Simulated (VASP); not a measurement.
PdS2, a slab with vacuum:

```
Pd S
1.0
     3.51330    0.00000    0.00000
    -1.75665    3.04261    0.00000
     0.00000    0.00000   29.74127
Pd S
1 2
Direct
  0.00000 0.00000 0.30261
  0.33333 0.66667 0.34482
  0.66667 0.33333 0.26040
```

Base run:

```yaml
Program: VASP 6.6.1
Functional: r2SCAN
Potentials_or_basis: VASP PAW PBE potentials, release 64 (Pd, S)
Cutoff: 440 eV
k_mesh: 12 × 12 × 1
Occupations: gaussian, width 0.01 eV
Spin: no spin polarisation
```

Its results: band gap on the k mesh 1.39 eV (least direct gap 1.69 eV); largest force 0.012 eV/Å.

Q: The run is repeated on the same cell with these changes: functional from r2SCAN to PBE; cutoff from 440 eV to 400 eV; further incar settings from ALGO = Normal; EDIFF = 1e-06; NBANDS = 18 to ALGO = Normal; EDIFF = 1e-06; NBANDS = 18; NELMDL = -8. What comes out?

A: Band gap on the k mesh 1.23 eV (least direct gap 1.53 eV); largest force 0.060 eV/Å.

Caveats: the PAW data sets were made with another functional, which shifts forces and pressure a little (at least some runs).

A k mesh can miss the band edges.

Wall time of the runs with 3 atoms in the input: PBE single point, 1.9 min; r2SCAN single point, 8.2 min. They ran on one MPI rank of Intel Xeon (Emerald Rapids). Launch command: `mpirun -np 1 vasp_std > vasp.out`. Each time covers all that its run computed. The hosts were shared with other jobs.
